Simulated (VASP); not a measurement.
Crystal: BaSr2S3.

```xyz
6
Lattice="4.2722 0.0000 0.0000 -2.1361 3.6998 0.0000 0.0000 0.0000 10.8371" Properties=species:S:1:pos:R:3 pbc="T T T"
Ba    0.0000    0.0000    0.0000
Sr    0.0000    0.0000    2.7337
Sr    0.0000    0.0000    8.1034
S     0.0000    2.4665    0.0000
S     2.1361    1.2333    0.0000
S     0.0000    0.0000    5.4186
```

The cell was generated, and may not be a known phase.

```yaml
Program: VASP 6.6.1
Task: relaxation of cell and atoms
Functional: PBE
Potentials_or_basis: VASP PAW PBE potentials, release 64 (Ba_sv, Sr_sv, S)
Cutoff: 500 eV
k_mesh: 3 × 3 × 1
Occupations: gaussian, width 0.15 eV
Spin: no spin polarisation
```

At the start: pressure 31.4 GPa; volume 28.55 Å³/atom.

Problem. How do energy, volume and symmetry change on relaxing?

Solution. Over 14 steps the energy falls by 1678.7 meV/atom and the volume is 52.83 Å³/atom (+85.0 %); space group P6/mmm (No. 191, to 0.1 Å) before and after.

Step by step:
```
step  energy change (eV)  largest force (eV/Å)  pressure (GPa)  volume (Å³)
   1              0.0000                4.1245           31.40       171.30
   2             -9.0374                2.1164           -2.24       348.30
   3             -9.2732                2.2985           -0.25       293.40
   4             -9.2963                2.2512           -0.86       304.82
   5             -9.2950                2.2634           -0.71       301.66
   6             -9.6856                1.2215            0.09       296.00
   7             -9.7432                0.3607            0.77       292.79
   8             -9.9526                0.0694            0.56       299.70
   9            -10.0446                0.1037            0.47       306.40
  10            -10.0186                0.3951            0.64       319.01
  11            -10.0567                0.3058            0.54       312.87
  12            -10.0587                0.2841            0.53       311.65
  13            -10.0594                0.3367           -0.34       322.34
  14            -10.0721                0.0459            0.07       316.96
```

Final structure:
```
CELL_PARAMETERS angstrom
5.29311 0.00000 0.00000
-2.64656 4.58397 0.00000
0.00000 0.00000 13.06309
ATOMIC_POSITIONS crystal
Ba 0.00000 0.00000 0.00000
Sr 0.00000 0.00000 0.30111
Sr 0.00000 0.00000 0.69889
S 0.33333 0.66667 0.00000
S 0.66667 0.33333 0.00000
S 0.00000 0.00000 0.50000
```

Caveat: the k points lie up to 0.48 Å⁻¹ apart in the final cell, too coarse for converged energies and pressures of a metal; the volume moved by over 15 % at a fixed basis, so the end points are rough; the relaxation stopped at a loose force limit of 0.08 eV/Å, so its end isn't a converged minimum.

The PBE cell relaxation behind this (6 atoms in its input) needed 6 min of wall time on one MPI rank of Intel Xeon 8481C. Command: `mpirun -np 1 vasp_std > vasp.out`. The host was shared, so the time is rough.
